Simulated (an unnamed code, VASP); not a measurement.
**Zr2CO2 in VASP and in the unnamed code**

```xyz
5
Lattice="3.2786 0.0000 0.0000 -1.6393 2.8393 0.0000 0.0000 0.0000 33.0000" Properties=species:S:1:pos:R:3 pbc="T T T"
O     1.6393    0.9464    7.0002
O     0.0000    1.8929   11.5998
Zr    0.0000    1.8929    7.9121
Zr    1.6393    0.9464   10.6879
C     0.0000    0.0000    9.3000
```

Alike in both runs: functional PBEsol; k mesh 12 × 12 × 1; occupations gaussian, width 0.03 eV; no spin polarisation.

The unnamed code relaxed the structure, and its values are those at the end. VASP's run is a single point on that final structure, the one shown.

|  | VASP | unnamed code |
| --- | --- | --- |
| version | VASP 6.6.1 | unnamed code |
| potentials or method | VASP PAW PBE potentials, release 64 (O, Zr_sv, C) | scalar-relativistic, plane waves, PAW |
| plane-wave cutoff (eV) | 520 | 420 |
| valence electrons in the cell | 40 | 40 |

|  | VASP | unnamed code | unnamed code less VASP |
| --- | --- | --- | --- |
| gap on the k mesh at the Fermi level (eV) | 0.93 | 0.93 | +0.001 |
| least direct gap on the mesh (eV) | 1.83 | 1.83 | +0.003 |
| rms of the force components (eV/Å) | 0.013 | 0.000 | -0.0134 |

VASP's potentials were made for PBE, not for PBEsol, and the unnamed code warns of the same on its side. The unnamed code's warnings: slab cell height set, structure snapped to symmetry, xc potential rough in thin density.

Run times:

- unnamed code: 64 s of wall time on 2 threads of an Arm Neoverse V2, started by `dft run input.yaml --threads 2 --pin off --max-ram 5120MiB --backend cpu --events-out ev --progress --plain --runs-dir out`.

Each run was timed once on a host shared with other jobs, which can slow it. The unnamed code's time covers its whole relaxation, of 10 steps. The unnamed code was a development build.
